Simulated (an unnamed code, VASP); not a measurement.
Two plane-wave programs on SnTe

The input POSCAR:

```
SnTe
1.0
   -0.0084223624      3.5839840077      3.5839840077
    3.5839840077     -0.0084223624      3.5839840077
    3.5755616453      3.5755616453      0.0000000000
Sn Te
1 1
Direct
   -0.0004083112     -0.0004083112      0.0004083112
    0.2504083112      0.2504083112      0.2495916888
```

The input INCAR.step1:

```
SYSTEM = SnTe
PREC = Accurate ; ENCUT = 520
EDIFF = 1E-5 ; ISMEAR = -1
SIGMA = 0.02 ; LREAL = .FALSE.
LASPH = .TRUE. ; NELM = 60
ALGO = Normal ; ISIF = 2
LWAVE = .TRUE. ; LCHARG = .FALSE.
GGA = PE ; NBANDS = 17
```

Contents of INCAR.step2:

```
SYSTEM = SnTe
PREC = Accurate ; ENCUT = 520
EDIFF = 1E-6 ; ISMEAR = -1
SIGMA = 0.02 ; LREAL = .FALSE.
LASPH = .TRUE. ; NELM = 60
ALGO = Normal ; ISIF = 2
LWAVE = .FALSE. ; LCHARG = .FALSE.
GGA = PE ; LHFCALC = .TRUE.
HFSCREEN = 0.2079 ; PRECFOCK = Normal
ISTART = 1 ; NBANDS = 17
```

The input KPOINTS:

```
regular mesh
0
G
  4 4 4
  0 0 0
```

Input for the unnamed code:

```yaml
crystal:
  lattice:
    - [-0.0084223624, 3.5839840077, 3.5839840077]
    - [3.5839840077, -0.0084223624, 3.5839840077]
    - [3.5755616453, 3.5755616453, 0.0]
  atoms:
    - { symbol: Sn, position: [-0.0004083112, -0.0004083112, 0.0004083112] }
    - { symbol: Te, position: [0.2504083112, 0.2504083112, 0.2495916888] }
kpoints:
  mp_grid: { grid: [4, 4, 4] }
  band_path:
    path:
      - [0.0, 0.0, 0.0]
      - [-0.5, -0.5, 0.0]
      - [-0.375, -0.375, 0.25]
      - [-0.375, 0.0, 0.375]
      - [0.0, 0.0, 0.5]
      - [-0.5, -0.25, 0.25]
    npoints: 1
hamiltonian:
  xc: hse06
scf:
  occupations: { method: fermi_dirac, width: 0.02 }
  n_extra_bands: 4
output:
  forces: true
  stress: true
  eigenvalues: true
```

Change from the starting cell: shear_xy strain -0.5%.

Alike in both runs: task single point; functional HSE06; k mesh 4 × 4 × 4; occupations fermi-dirac, width 0.02 eV; no spin polarisation.

|  | VASP | unnamed code |
| --- | --- | --- |
| version | VASP 6.6.1 | unnamed code |
| potentials or method | VASP PAW PBE potentials, release 64 (Sn_d, Te) | plane waves, PAW |
| plane-wave cutoff (eV) | 520 | 420 |
| valence electrons in the cell | 20 | 30 |

|  | VASP | unnamed code | unnamed code less VASP |
| --- | --- | --- | --- |
| pressure (GPa) | -0.2 | 0.0 | +0.13 |

The functional is the same, so the differences come from potentials, cutoffs and numerics. VASP's potentials hold 20 valence electrons a cell and the unnamed code's 30, so a difference there can come from the potentials and not from the codes. The unnamed code's warnings: stress exchange threshold loose, stress scf threshold loose.

Neither program's run includes spin-orbit coupling.

Cost of the runs:

- unnamed code: 74 s of wall time on 4 threads (processor not recorded), started by `dft run input.yaml --threads 4 --pin off --max-ram 3686MiB --backend cpu --events-out ev --progress --plain --runs-dir out`.

Each time is that of a single run on a host shared with other jobs, which can slow it. A time includes anything else that the run computed. The unnamed code was a development build.
